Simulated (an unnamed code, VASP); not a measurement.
**GaN in VASP and in the unnamed code**

```
CELL_PARAMETERS angstrom
3.06111 0.00000 0.00000
0.00000 4.32907 0.00000
0.00000 0.00000 3.22353
ATOMIC_POSITIONS crystal
Ga 0.00000 0.00000 0.00000
Ga 0.50000 0.50000 0.50000
N 0.50000 0.25000 0.00000
N 0.00000 0.75000 0.50000
```

Alike in both runs: task single point; functional LDA; k mesh 6 × 4 × 6; occupations gaussian, width 0.1 eV; no spin polarisation.

```csv
,VASP,unnamed code
version,VASP 6.6.1,unnamed code
potentials or method,"VASP PAW LDA potentials, release 64 (Ga_d, N), cutoff 600 eV","scalar-relativistic, plane waves, PAW"
valence electrons in the cell,36,36
```

The unnamed code gave:

* gap on the k mesh at the Fermi level (eV): 2.06
* least direct gap on the mesh (eV): 2.06
* pressure (GPa): 8.1
* rms of the force components (eV/Å): 0.329

Q: Which values does VASP return?

A: gap on the k mesh at the Fermi level (eV): 2.07; least direct gap on the mesh (eV): 2.07; pressure (GPa): 9.3; rms of the force components (eV/Å): 0.342.

LDA's correlation is that of Perdew and Zunger in VASP and of Perdew and Wang (1992) in the unnamed code. The unnamed code's warnings: structure snapped to symmetry.

Cost of the runs:

- unnamed code: 0.73 s of wall time on 4 threads of an Intel Xeon Platinum 8488C (Sapphire Rapids), started by `dft run input.yaml --threads 4 --pin off --max-ram 10240MiB --backend cpu --events-out ev --progress --plain --runs-dir out`.

Each run was timed once on a shared host, so it is rough. A time includes anything else that the run computed. The unnamed code was a development build. These times show the scale of the cost.
